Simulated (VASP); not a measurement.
# Nb (I4/mmm) in VASP: further runs

Runs on Nb. Level: PBEsol. Tasks: single point.

Program: VASP 6.6.1. These are calculated values, not measurements. Logs are shortened: lines on timing, memory, paths and dates and some standing lists are left out, and cuts for length are marked.

### Step 1. The cell of the first run

It takes space group I4/mmm (No. 139, tetragonal). The conventional cell has a = 3.249 Å, b = 3.249 Å, c = 3.584 Å, α = 90.00°, β = 90.00°, γ = 90.00°. Within 3.8 Å of Nb (site symmetry 4/mmm) lie 14 Nb at 2.91 to 3.58 Å.

### Step 2. Single point, PBEsol

Contents of INCAR:

```
SYSTEM = Nb
  PREC = Accurate
  ENCUT = 520
  EDIFF = 1E-6
  ISMEAR = 0
  SIGMA = 0.15
  LREAL = .FALSE.
  LASPH = .TRUE.
  NELM = 80
  ALGO = Fast
  ISIF = 2
  LWAVE = .FALSE.
  LCHARG = .TRUE.
  GGA = PS
  LELF = .TRUE.
  LVHAR = .TRUE.
  NBANDS = 12
```

Contents of KPOINTS:

```
regular mesh
0
G
  22 22 22
  0 0 0
```

Contents of POSCAR:

```
Nb
1.0
    0.0000000000      2.2976233569      1.7921462184
    2.2976233569      0.0000000000      1.7921462184
    2.2976233569      2.2976233569      0.0000000000
Nb
1
Direct
    0.0000000000      0.0000000000      0.0000000000
```

Potentials or basis: VASP PAW PBE potentials, release 64 (Nb_sv).

The run is started by

```sh
$ cat potpaw_PBE.64/Nb_sv/POTCAR > POTCAR
$ mpirun -np 1 vasp_std > vasp.out
```

OUTCAR:

```text
SYSTEM = Nb
   PREC = Accurate
   ENCUT = 520
   EDIFF = 1E-6
   ISMEAR = 0
   LREAL = .FALSE.
   LASPH = .TRUE.
   NELM = 80
   ISIF = 2
   GGA = PS

 ion  position               nearest neighbor table
   1  0.000  0.000  0.000-

  LATTYP: Found a body centered tetragonal cell.
 ALAT       =     3.2493301126
 C/A-ratio  =     1.1030865787

  Lattice vectors:

 A1 = (   0.0000000000,  -2.2976233569,  -1.7921462184)
 A2 = (   0.0000000000,   2.2976233569,  -1.7921462184)
 A3 = (   2.2976233569,   0.0000000000,   1.7921462184)

Analysis of symmetry for initial positions (statically):
=====================================================================
 Subroutine PRICEL returns:
 Original cell was already a primitive cell.

 Routine SETGRP: Setting up the symmetry group for a
 body centered tetragonal supercell.

 Subroutine GETGRP returns: Found 16 space group operations
 (whereof 16 operations were pure point group operations)
 out of a pool of 16 trial point group operations.

The static configuration has the point symmetry D_4h.

Analysis of symmetry for dynamics (positions and initial velocities):
=====================================================================
 Subroutine PRICEL returns:
 Original cell was already a primitive cell.

 Routine SETGRP: Setting up the symmetry group for a
 body centered tetragonal supercell.

 Subroutine GETGRP returns: Found 16 space group operations
 (whereof 16 operations were pure point group operations)
 out of a pool of 16 trial point group operations.

The dynamic configuration has the point symmetry D_4h.

 Subroutine INISYM returns: Found 16 space group operations
 (whereof 16 operations are pure point group operations),
 and found     1 'primitive' translations

----------------------------------------------------------------------------------------

                                     Primitive cell

  volume of cell :      18.9217

  direct lattice vectors                    reciprocal lattice vectors
     0.000000000  2.297623357  1.792146218    -0.217616172  0.217616172  0.278995093
     2.297623357  0.000000000  1.792146218     0.217616172 -0.217616172  0.278995093
     2.297623357  2.297623357  0.000000000     0.217616172  0.217616172 -0.278995093

  length of vectors
     2.913908228  2.913908228  3.249330113     0.415393619  0.415393619  0.415393619

  position of ions in fractional coordinates (direct lattice)
     0.000000000  0.000000000  0.000000000

  ion indices of the primitive-cell ions
   primitive index   ion index
                 1           1

----------------------------------------------------------------------------------------

 KPOINTS: regular mesh

Automatic generation of k-mesh.
 Grid dimensions read from file:
 generate k-points for:   22   22   22

 Generating k-lattice:

  Cartesian coordinates                     Fractional coordinates (reciprocal lattice)
    -0.009891644  0.009891644  0.012681595     0.045454545 -0.000000000  0.000000000
     0.009891644 -0.009891644  0.012681595    -0.000000000  0.045454545  0.000000000
     0.009891644  0.009891644 -0.012681595     0.000000000  0.000000000  0.045454545

  Length of vectors
     0.018881528  0.018881528  0.018881528

  Shift w.r.t. Gamma in fractional coordinates (k-lattice)
     0.000000000  0.000000000  0.000000000

 Subroutine IBZKPT returns following result:
 ===========================================

 Found    834 irreducible k-points:

 Following reciprocal coordinates:
            Coordinates               Weight
  0.000000  0.000000  0.000000      1.000000
  0.045455 -0.000000  0.000000      8.000000
  0.090909 -0.000000  0.000000      8.000000
  0.136364 -0.000000  0.000000      8.000000
  0.181818  0.000000  0.000000      8.000000
  0.227273 -0.000000  0.000000      8.000000
[... 16 lines left out ...]
  0.500000  0.045455  0.000000      8.000000
 -0.454545  0.045455  0.000000      8.000000
 [... further k-points ...]
   k-points           NKPTS =    834   k-points in BZ     NKDIM =    834   number of bands    NBANDS=     12
   number of dos      NEDOS =    301   number of ions     NIONS =      1
   total plane-waves  NPLWV =  13824
   dimension x,y,z NGX =    24 NGY =   24 NGZ =   24
   dimension x,y,z NGXF=    48 NGYF=   48 NGZF=   48
   ions per type =               1
   NGX,Y,Z   is equivalent  to a cutoff of  13.69, 13.69, 12.28 a.u.
   NGXF,Y,Z  is equivalent  to a cutoff of  27.39, 27.39, 24.56 a.u.
 SYSTEM =  Nb
   PREC   = accura    normal or accurate (medium, high low for compatibility)
   ISTART =      0    job   : 0-new  1-cont  2-samecut
   ICHARG =      2    charge: 1-file 2-atom 10-const
   ISPIN  =      1    spin polarized calculation?
   LNONCOLLINEAR =      F non collinear calculations
   LSORBIT =      F    spin-orbit coupling
   LASPH  =      T    aspherical Exc in radial PAW
   ENCUT  =  520.0 eV  38.22 Ry    6.18 a.u.   5.42  5.42  6.04*2*pi/ulx,y,z
   NELM   =     80;   NELMIN=  2; NELMDL= -5     # of ELM steps
   EDIFF  = 0.1E-05   stopping-criterion for ELM
   LREAL  =      F    real-space projection
   EDIFFG = 0.1E-04   stopping-criterion for IOM
   NSW    =      0    number of steps for IOM
   IBRION =     -1    ionic relax: 0-MD 1-quasi-New 2-CG
   NFREE  =      0    steps in history (QN), initial steepest desc. (CG)
   ISIF   =      2    stress and relaxation
   ISYM   =      2    0-nonsym 1-usesym 2-fastsym
   POTIM  = 0.5000    time-step for ionic-motion
   TEBEG  =    0.0;   TEEND  =   0.0 temperature during run
   PSTRESS=    0.0 pullay stress
   NELECT =      13.0000    total number of electrons
   NUPDOWN=      -1.0000    fix difference up-down
   EMIN   =  10.00;   EMAX   =-10.00  energy-range for DOS
   EFERMI =   0.00;   METHOD = LEGACY
   ISMEAR =     0;   SIGMA  =   0.15  broadening in eV -4-tet -1-fermi 0-gaus
   EFERMI_NEDOS =   21; number of points for ismear=-14 and -15
   IALGO  =     68    algorithm
   IMIX   =      4    mixing-type and parameters
     AMIX     =   0.40;   BMIX     =  1.00
     AMIX_MAG =   1.60;   BMIX_MAG =  1.00
  volume/ion in A,a.u.               =      18.92       127.69
  Fermi-wavevector in a.u.,A,eV,Ry     =   1.444560  2.729823 28.392005  2.086754
  Thomas-Fermi vector in A             =   2.562841
   LORBIT       =      0    0 simple, 1 ext, 2 COOP (PROOUT), +10 PAW based schemes
   GGA     = PS    functional components
   LHFCALC =     F    Hartree Fock is set to
   AEXX    =    0.0000 exact exchange contribution
   IVDW    =     0    specifies the selected vdW correction
   LEPSILON=     F    determine dielectric tensor
   LRPA    =     F    only Hartree local field effects (RPA)
 non-spin polarized calculation
 RMM-DIIS sequential band-by-band and
 Gauss-broadening in eV      SIGMA  =   0.15
  energy-cutoff  :      520.00
  volume of cell :       18.92
 maximum number of plane-waves:       524
 NGX is ok and might be reduce to    24

 number of electron      13.0000001 magnetization

 Free energy of the ion-electron system (eV)
  ---------------------------------------------------
  ext. energy  EPLUGINS =         0.00000000
  ---------------------------------------------------
  free energy    TOTEN  =       -10.86373670 eV

  energy without entropy =      -10.84653501  energy(sigma->0) =      -10.85513585

 E-fermi :  10.4169     XC(G=0): -12.3749

 val. band max:       10.4164104937   @ k =  -0.4545   0.2727   0.0909
 cond. band min:      10.4175816227   @ k =  -0.1818   0.0455   0.0000
 fundamental gap:      0.0011711291
 Fermi energy:        10.4168523531

 k-point     1 :       0.0000    0.0000    0.0000
  band No.  band energies     occupation
      1     -43.9628      2.00000
      2     -19.3777      2.00000
      3     -19.3768      2.00000
      4     -19.3768      2.00000
      5       4.4972      2.00000
      6      10.5127      0.36607
      7      10.5127      0.36607
      8      11.4666      0.00000
      9      12.7773      0.00000
     10      14.0138      0.00000
     11      23.5014      0.00000
     12      25.0765      0.00000

 k-point     2 :       0.0455   -0.0000    0.0000
  band No.  band energies     occupation
      1     -43.9588      2.00000
      2     -19.4029      2.00000
      3     -19.3837      2.00000
      4     -19.3774      2.00000
      5       4.5765      2.00000
      6      10.5061      0.40036
      7      10.5350      0.26538
      8      11.4718      0.00000
      9      12.7348      0.00000
     10      13.9782      0.00000
     11      23.6462      0.00000
     12      25.1594      0.00000

 k-point     3 :       0.0909   -0.0000    0.0000
  band No.  band energies     occupation
      1     -43.9473      2.00000
      2     -19.4773      2.00000
      3     -19.4038      2.00000
      4     -19.3776      2.00000
      5       4.8077      2.00000
      6      10.4760      0.57695
      7      10.5603      0.17613
      8      11.5338      0.00000
      9      12.6304      0.00000
     10      13.8916      0.00000
     11      24.0246      0.00000
     12      25.3480      0.00000
[... 286 lines left out ...]
 k-point    23 :       0.5000    0.0455    0.0000
  band No.  band energies     occupation
      1     -43.7622      2.00000
      2     -20.5515      2.00000
      3     -19.7147      2.00000
      4     -19.3992      2.00000
      5       6.9280      2.00000
      6       9.3371      2.00000
      7      11.8110      0.00000
      8      12.7000      0.00000
      9      14.6234      0.00000
     10      16.2133      0.00000
     11      21.3751      0.00000
     12      22.2398      0.00000

 k-point    24 :      -0.4545    0.0455    0.0000
  band No.  band energies     occupation
      1     -43.7655      2.00000
      2     -20.5329      2.00000
      3     -19.7074      2.00000
      4     -19.4020      2.00000
      5       6.9424      2.00000
      6       9.3571      2.00000
      7      11.6182      0.00000
      8      12.7859      0.00000
      9      14.6050      0.00000
     10      16.0059      0.00000
     11      21.5483      0.00000
     12      22.2869      0.00000

 [... further k-points ...]

------------------------ aborting loop because EDIFF is reached ----------------------------------------

  FORCE on cell =-STRESS in cart. coord.  units (eV):
  Direction    XX          YY          ZZ          XY          YZ          ZX
  --------------------------------------------------------------------------------------
  -------------------------------------------------------------------------------------
  Total       -0.9915837     -0.9915837     -2.2059940      0.0000000      0.0000000      0.0000000
  in kB      -83.9612409    -83.9612409   -186.7900783      0.0000000      0.0000000      0.0000000
  external PRESSURE =    -118.2375200 kB  Pullay stress =       0.0000000 kB

 VOLUME and BASIS-vectors are now :
 -----------------------------------------------------------------------------
  energy-cutoff  :      520.00
  volume of cell :       18.92
      direct lattice vectors                 reciprocal lattice vectors
     0.000000000  2.297623357  1.792146218    -0.217616172  0.217616172  0.278995093
     2.297623357  0.000000000  1.792146218     0.217616172 -0.217616172  0.278995093
     2.297623357  2.297623357  0.000000000     0.217616172  0.217616172 -0.278995093

 POSITION                                       TOTAL-FORCE (eV/Angst)
 -----------------------------------------------------------------------------------
      0.00000      0.00000      0.00000         0.000000      0.000000      0.000000
 -----------------------------------------------------------------------------------
    total drift:                                0.000000      0.000000      0.000000

  FREE ENERGIE OF THE ION-ELECTRON SYSTEM (eV)
  ---------------------------------------------------
  free  energy   TOTEN  =       -10.8637366951 eV

  energy  without entropy=      -10.8465350063  energy(sigma->0) =      -10.85513585
```

Run time: 2.3 min. Hardware: 1 thread of Intel Xeon Platinum 8488C (Sapphire Rapids), shared host; peak memory 0.29 GiB.

What came out:

```yaml
Free_energy: -10.8637 eV
Pressure: -11.8 GPa
Band_gap_on_the_k_mesh: zero (an odd number of electrons rules out a gap without spin polarisation)
```

Levels at points of the mesh, in eV from the Fermi level:
| k point | band 3 | band 4 | band 5 | band 6 | band 7 | band 8 | band 9 | band 10 |
| --- | --- | --- | --- | --- | --- | --- | --- | --- |
| (0.00, 0.00, 0.00) | -29.79 | -29.79 | -5.92 | 0.10 | 0.10 | 1.05 | 2.36 | 3.60 |
| (0.50, 0.00, 0.00) | -30.12 | -29.80 | -3.55 | -1.16 | 1.82 | 2.26 | 3.93 | 5.81 |
| (0.50, 0.50, 0.00) | -30.51 | -30.51 | -3.62 | -3.37 | 5.07 | 5.38 | 5.38 | 7.11 |
| (0.50, 0.00, 0.50) | -30.22 | -29.88 | -3.64 | -2.21 | 2.48 | 3.92 | 4.19 | 6.09 |

Caveat: the stress differs along the axes, from -19 to -8 GPa; the PAW data sets were made with another functional, which shifts forces and pressure a little.

[end of part 1 of 3]
